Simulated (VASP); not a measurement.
# H2C32O in VASP: single point with PBE

Aim: the single point of H2C32O with PBE.

Everything below comes from runs of VASP 6.6.1. Logs are shortened: lines on timing, memory, paths and dates and some standing lists are left out, and cuts for length are marked.

## 1. The cell of the first run

The cell holds a slab with vacuum, 35 atoms: a = 9.864 Å, b = 9.864 Å, c = 13.000 Å, α = 90.00°, β = 90.00°, γ = 120.00°.

## 2. Single point, PBE

INCAR reads:

```
SYSTEM = H2C32O
PREC = Accurate
ENCUT = 520
EDIFF = 1E-7
ISMEAR = -1
SIGMA = 0.05
LREAL = Auto
LASPH = .TRUE.
NELM = 100
ALGO = Normal
ISIF = 2
LWAVE = .FALSE.
LCHARG = .TRUE.
GGA = PE
LELF = .TRUE.
LVHAR = .TRUE.
NBANDS = 91
```

KPOINTS reads:

```
regular mesh
0
G
  2 2 1
  0 0 0
```

POSCAR reads:

```
H2C32O
1.0
    9.8640000000      0.0000000000      0.0000000000
   -4.9320000000      8.5424750000      0.0000000000
    0.0000000000      0.0000000000     13.0000000000
C O H
32 1 2
Direct
   -0.0007920752     -0.0002717011      0.0611063846
    0.1658787360      0.0830583642      0.0611637692
   -0.0008073150      0.2497049157      0.0612190769
    0.1659241125      0.3331180952      0.0612856154
   -0.0007474374      0.4998388640      0.0611882308
    0.1659252852      0.5831603838      0.0611453846
   -0.0007706137      0.7497900784      0.0610986154
    0.1658873521      0.8330948583      0.0610963077
    0.2492208128     -0.0002578878      0.0611306154
    0.4158775484      0.0830837667      0.0611463077
    0.2492528368      0.2497341813      0.0612473077
    0.4159152233      0.3331102520      0.0611956154
    0.2492606029      0.4998393323      0.0612105385
    0.4159176801      0.5831346302      0.0611558462
    0.2492344522      0.7497923026      0.0610984615
    0.4158801887      0.8330931024      0.0611020000
    0.4991934436     -0.0002601120      0.0611306923
    0.6658440286      0.0830457215      0.0611626154
    0.4992003856      0.2497464728      0.0611718462
    0.6658520476      0.3331069743      0.0611818462
    0.4992273094      0.4997804500      0.0611533077
    0.6658833686      0.5831173050      0.0611176154
    0.4992231988      0.7497809476      0.0611061538
    0.6658716768      0.8330825668      0.0610835385
    0.7491841582     -0.0002746277      0.0611066923
    0.9158421164      0.0830202020      0.0611264615
    0.7491438084      0.2497251675      0.0612271538
    0.9158599604      0.3331108373      0.0612483077
    0.7492094365      0.4997830254      0.0611390769
    0.9158807376      0.5831408345      0.0611382308
    0.7492150726      0.7497693584      0.0610812308
    0.9158730762      0.8330815133      0.0610810769
    1.0254666997      0.3451982008      0.3450957692
    0.9497028959      0.3484426937      0.2991211538
    1.0902724158      0.3233712712      0.2997072308
```

Potentials or basis: VASP PAW PBE potentials, release 64 (C, O, H).

On the command line:

```sh
cat potpaw_PBE.64/C/POTCAR potpaw_PBE.64/O/POTCAR potpaw_PBE.64/H/POTCAR > POTCAR
mpirun -np 1 vasp_std > vasp.out
```

OUTCAR:

```text
SYSTEM = H2C32O
   PREC = Accurate
   ENCUT = 520
   EDIFF = 1E-7
   ISMEAR = -1
   LREAL = Auto
   LASPH = .TRUE.
   NELM = 100
   ISIF = 2
   GGA = PE

 ion  position               nearest neighbor table
   1  0.999  1.000  0.061-  32 1.42  26 1.42   2 1.42
   2  0.166  0.083  0.061-   9 1.42   1 1.42  11 1.42
   3  0.999  0.250  0.061-  26 1.42   4 1.42  28 1.42
   4  0.166  0.333  0.061-  11 1.42  13 1.42   3 1.42
   5  0.999  0.500  0.061-   6 1.42  30 1.42  28 1.42
   6  0.166  0.583  0.061-  15 1.42  13 1.42   5 1.42
[... 24 lines left out ...]
  31  0.749  0.750  0.061-  22 1.42  24 1.42  32 1.42
  32  0.916  0.833  0.061-   1 1.42   7 1.42  31 1.42
  33  0.025  0.345  0.345-  34 0.97  35 0.97
  34  0.950  0.348  0.299-  33 0.97
  35  0.090  0.323  0.300-  33 0.97

  LATTYP: Found a hexagonal cell.
 ALAT       =     9.8640000000
 C/A-ratio  =     1.3179237632

  Lattice vectors:

 A1 = (   9.8640000000,   0.0000000000,   0.0000000000)
 A2 = (  -4.9320000000,   8.5424750000,   0.0000000000)
 A3 = (   0.0000000000,   0.0000000000,  13.0000000000)

Analysis of symmetry for initial positions (statically):
=====================================================================
 Subroutine PRICEL returns:
 Original cell was already a primitive cell.

 Routine SETGRP: Setting up the symmetry group for a
 hexagonal supercell.

 Subroutine GETGRP returns: Found  1 space group operations
 (whereof  1 operations were pure point group operations)
 out of a pool of 24 trial point group operations.

The static configuration has the point symmetry C_1 .

Analysis of symmetry for dynamics (positions and initial velocities):
=====================================================================
 Subroutine PRICEL returns:
 Original cell was already a primitive cell.

 Routine SETGRP: Setting up the symmetry group for a
 hexagonal supercell.

 Subroutine GETGRP returns: Found  1 space group operations
 (whereof  1 operations were pure point group operations)
 out of a pool of 24 trial point group operations.

The dynamic configuration has the point symmetry C_1 .

 Subroutine INISYM returns: Found  1 space group operations
 (whereof  1 operations are pure point group operations),
 and found     1 'primitive' translations

----------------------------------------------------------------------------------------

                                     Primitive cell

  volume of cell :    1095.4187

  direct lattice vectors                    reciprocal lattice vectors
     9.864000000  0.000000000  0.000000000     0.101378751  0.058531046  0.000000000
    -4.932000000  8.542475000  0.000000000     0.000000000  0.117062093  0.000000000
     0.000000000  0.000000000 13.000000000     0.000000000  0.000000000  0.076923077

  length of vectors
     9.864000000  9.864000361 13.000000000     0.117062097  0.117062093  0.076923077

  position of ions in fractional coordinates (direct lattice)
     0.999207925  0.999728299  0.061106385
     0.165878736  0.083058364  0.061163769
     0.999192685  0.249704916  0.061219077
     0.165924113  0.333118095  0.061285615
     0.999252563  0.499838864  0.061188231
     0.165925285  0.583160384  0.061145385
[... 27 lines left out ...]
     0.949702896  0.348442694  0.299121154
     0.090272416  0.323371271  0.299707231

  ion indices of the primitive-cell ions
   primitive index   ion index
                 1           1
                 2           2
                 3           3
                 4           4
                 5           5
                 6           6
[... 27 lines left out ...]
                34          34
                35          35

----------------------------------------------------------------------------------------

 KPOINTS: regular mesh

Automatic generation of k-mesh.
 Grid dimensions read from file:
 generate k-points for:    2    2    1

 Generating k-lattice:

  Cartesian coordinates                     Fractional coordinates (reciprocal lattice)
     0.050689376  0.029265523  0.000000000     0.500000000 -0.000000000  0.000000000
     0.000000000  0.058531046  0.000000000     0.000000000  0.500000000  0.000000000
     0.000000000  0.000000000  0.076923077     0.000000000  0.000000000  1.000000000

  Length of vectors
     0.058531048  0.058531046  0.076923077

  Shift w.r.t. Gamma in fractional coordinates (k-lattice)
     0.000000000  0.000000000  0.000000000

 Subroutine IBZKPT returns following result:
 ===========================================

 Found      4 irreducible k-points:

 Following reciprocal coordinates:
            Coordinates               Weight
  0.000000  0.000000  0.000000      1.000000
  0.500000 -0.000000  0.000000      1.000000
  0.000000  0.500000  0.000000      1.000000
  0.500000  0.500000  0.000000      1.000000
   k-points           NKPTS =      4   k-points in BZ     NKDIM =      4   number of bands    NBANDS=     91
   number of dos      NEDOS =    301   number of ions     NIONS =     35
   total plane-waves  NPLWV = 627200
   dimension x,y,z NGX =    80 NGY =   80 NGZ =   98
   dimension x,y,z NGXF=   160 NGYF=  160 NGZF=  196
   ions per type =              32   1   2
   NGX,Y,Z   is equivalent  to a cutoff of  13.48, 13.48, 12.53 a.u.
   NGXF,Y,Z  is equivalent  to a cutoff of  26.97, 26.97, 25.06 a.u.
 SYSTEM =  H2C32O
   PREC   = accura    normal or accurate (medium, high low for compatibility)
   ISTART =      0    job   : 0-new  1-cont  2-samecut
   ICHARG =      2    charge: 1-file 2-atom 10-const
   ISPIN  =      1    spin polarized calculation?
   LNONCOLLINEAR =      F non collinear calculations
   LSORBIT =      F    spin-orbit coupling
   LASPH  =      T    aspherical Exc in radial PAW
   ENCUT  =  520.0 eV  38.22 Ry    6.18 a.u.  18.34 18.34 24.17*2*pi/ulx,y,z
   NELM   =    100;   NELMIN=  2; NELMDL= -5     # of ELM steps
   EDIFF  = 0.1E-06   stopping-criterion for ELM
   LREAL  =      T    real-space projection
   EDIFFG = 0.1E-05   stopping-criterion for IOM
   NSW    =      0    number of steps for IOM
   IBRION =     -1    ionic relax: 0-MD 1-quasi-New 2-CG
   NFREE  =      0    steps in history (QN), initial steepest desc. (CG)
   ISIF   =      2    stress and relaxation
   ISYM   =      2    0-nonsym 1-usesym 2-fastsym
   POTIM  = 0.5000    time-step for ionic-motion
   TEBEG  =    0.0;   TEEND  =   0.0 temperature during run
   PSTRESS=    0.0 pullay stress
   NELECT =     136.0000    total number of electrons
   NUPDOWN=      -1.0000    fix difference up-down
   EMIN   =  10.00;   EMAX   =-10.00  energy-range for DOS
   EFERMI =   0.00;   METHOD = LEGACY
   ISMEAR =    -1;   SIGMA  =   0.05  broadening in eV -4-tet -1-fermi 0-gaus
   EFERMI_NEDOS =   21; number of points for ismear=-14 and -15
   IALGO  =     38    algorithm
   IMIX   =      4    mixing-type and parameters
     AMIX     =   0.40;   BMIX     =  1.00
     AMIX_MAG =   1.60;   BMIX_MAG =  1.00
  volume/ion in A,a.u.               =      31.30       211.21
  Fermi-wavevector in a.u.,A,eV,Ry     =   0.816697  1.543334  9.075010  0.666994
  Thomas-Fermi vector in A             =   1.927012
   LORBIT       =      0    0 simple, 1 ext, 2 COOP (PROOUT), +10 PAW based schemes
   GGA     = PE    functional components
   LHFCALC =     F    Hartree Fock is set to
   AEXX    =    0.0000 exact exchange contribution
   IVDW    =     0    specifies the selected vdW correction
   LEPSILON=     F    determine dielectric tensor
   LRPA    =     F    only Hartree local field effects (RPA)
 non-spin polarized calculation
  energy-cutoff  :      520.00
  volume of cell :     1095.42
 maximum number of plane-waves:     29533
 NGX is ok and might be reduce to    80

 number of electron     136.0000000 magnetization

 Free energy of the ion-electron system (eV)
  ---------------------------------------------------
  ext. energy  EPLUGINS =         0.00000000
  ---------------------------------------------------
  free energy    TOTEN  =      -309.48390203 eV

  energy without entropy =     -309.48390202  energy(sigma->0) =     -309.48390203

 E-fermi :  -2.0740     XC(G=0):  -3.5910

 val. band max:       -3.0550348086   @ k =   0.5000   0.5000   0.0000
 cond. band min:      -1.0930221537   @ k =   0.5000  -0.0000   0.0000
 fundamental gap:      1.9620126550
 Fermi energy:        -2.0740486180

 k-point     1 :       0.0000    0.0000    0.0000
  band No.  band energies     occupation
      1     -22.8340      2.00000
      2     -21.5585      2.00000
      3     -20.1055      2.00000
      4     -20.1010      2.00000
      5     -20.0933      2.00000
      6     -20.0897      2.00000
[... 72 lines left out ...]
     79       2.0673      0.00000
     80       2.8621      0.00000

 k-point     2 :       0.5000   -0.0000    0.0000
  band No.  band energies     occupation
      1     -22.8340      2.00000
      2     -21.1944      2.00000
      3     -21.1854      2.00000
      4     -20.4582      2.00000
      5     -20.4561      2.00000
      6     -19.0162      2.00000
[... 72 lines left out ...]
     79       2.4065      0.00000
     80       2.6392      0.00000

 k-point     3 :       0.0000    0.5000    0.0000
  band No.  band energies     occupation
      1     -22.8340      2.00000
      2     -21.1975      2.00000
      3     -21.1823      2.00000
      4     -20.4575      2.00000
      5     -20.4570      2.00000
      6     -19.0160      2.00000
[... 72 lines left out ...]
     79       2.4651      0.00000
     80       2.5638      0.00000

 k-point     4 :       0.5000    0.5000    0.0000
  band No.  band energies     occupation
      1     -22.8340      2.00000
      2     -21.1933      2.00000
      3     -21.1866      2.00000
      4     -20.4587      2.00000
      5     -20.4556      2.00000
      6     -19.0165      2.00000
[... 72 lines left out ...]
     79       2.3805      0.00000
     80       2.6822      0.00000
 [bands above 80 left out]

------------------------ aborting loop because EDIFF is reached ----------------------------------------

  FORCE on cell =-STRESS in cart. coord.  units (eV):
  Direction    XX          YY          ZZ          XY          YZ          ZX
  --------------------------------------------------------------------------------------
  -------------------------------------------------------------------------------------
  Total        1.9196663      1.6560710     -0.1121625      0.0593658      0.0052398      0.0032091
  in kB        2.8077354      2.4221967     -0.1640507      0.0868294      0.0076639      0.0046937
  external PRESSURE =       1.6886271 kB  Pullay stress =       0.0000000 kB

 VOLUME and BASIS-vectors are now :
 -----------------------------------------------------------------------------
  energy-cutoff  :      520.00
  volume of cell :     1095.42
      direct lattice vectors                 reciprocal lattice vectors
     9.864000000  0.000000000  0.000000000     0.101378751  0.058531046  0.000000000
    -4.932000000  8.542475000  0.000000000     0.000000000  0.117062093  0.000000000
     0.000000000  0.000000000 13.000000000     0.000000000  0.000000000  0.076923077

 POSITION                                       TOTAL-FORCE (eV/Angst)
 -----------------------------------------------------------------------------------
      4.92553      8.54015      0.79438        -0.007887     -0.004169     -0.000856
      1.22658      0.70952      0.79513         0.008265      0.003795     -0.000475
      8.62449      2.13310      0.79585        -0.008371     -0.005592      0.000871
     -0.00626      2.84565      0.79671         0.009126      0.003155      0.001310
      7.39142      4.26986      0.79545        -0.008950     -0.001735      0.000136
     -1.23946      4.98163      0.79489         0.008540      0.004648     -0.000040
[... 27 lines left out ...]
      7.64935      2.97656      3.88857        -0.124109      0.011351     -0.045819
     -0.70442      2.76239      3.89619         0.123878     -0.023208     -0.041966
 -----------------------------------------------------------------------------------
    total drift:                               -0.040320      0.014905     -0.031380

  FREE ENERGIE OF THE ION-ELECTRON SYSTEM (eV)
  ---------------------------------------------------
  free  energy   TOTEN  =      -309.4839020342 eV

  energy  without entropy=     -309.4839020169  energy(sigma->0) =     -309.48390203
```

It took 23 min on 1 thread of Intel Xeon Platinum 8488C (Sapphire Rapids), shared host; peak memory 1.2 GiB.

Results:

```yaml
Free_energy: -309.4839 eV
Largest_force: 0.133 eV/Å
Band_gap_on_the_k_mesh: 1.96 eV
```

Forces in eV/Å, atoms in the order of the input:
```
C   -0.008 -0.004 -0.001
C    0.008  0.004  0.000
C   -0.008 -0.006  0.001
C    0.009  0.003  0.001
C   -0.009 -0.002  0.000
C    0.009  0.005  0.000
C   -0.008 -0.003 -0.001
C    0.008  0.003 -0.001
C   -0.008 -0.004  0.000
C    0.008  0.003  0.000
C   -0.007 -0.004  0.001
C    0.008  0.004  0.001
C   -0.008 -0.002  0.001
C    0.009  0.004  0.000
C   -0.008 -0.003 -0.001
C    0.008  0.003 -0.001
C   -0.008 -0.004  0.000
C    0.007  0.004 -0.001
C   -0.008 -0.004  0.000
C    0.007  0.004  0.001
C   -0.008 -0.003  0.000
C    0.008  0.003  0.000
C   -0.008 -0.003 -0.001
C    0.008  0.003 -0.001
C   -0.008 -0.004 -0.001
C    0.008  0.004 -0.001
C   -0.010 -0.005  0.001
C    0.007  0.004  0.002
C   -0.008 -0.003  0.000
C    0.008  0.004  0.000
C   -0.008 -0.003  0.000
C    0.008  0.003 -0.001
O    0.003  0.012  0.090
H   -0.124  0.011 -0.046
H    0.124 -0.023 -0.042
```

Caveat: there is no dipole correction, which matters where the two faces differ.
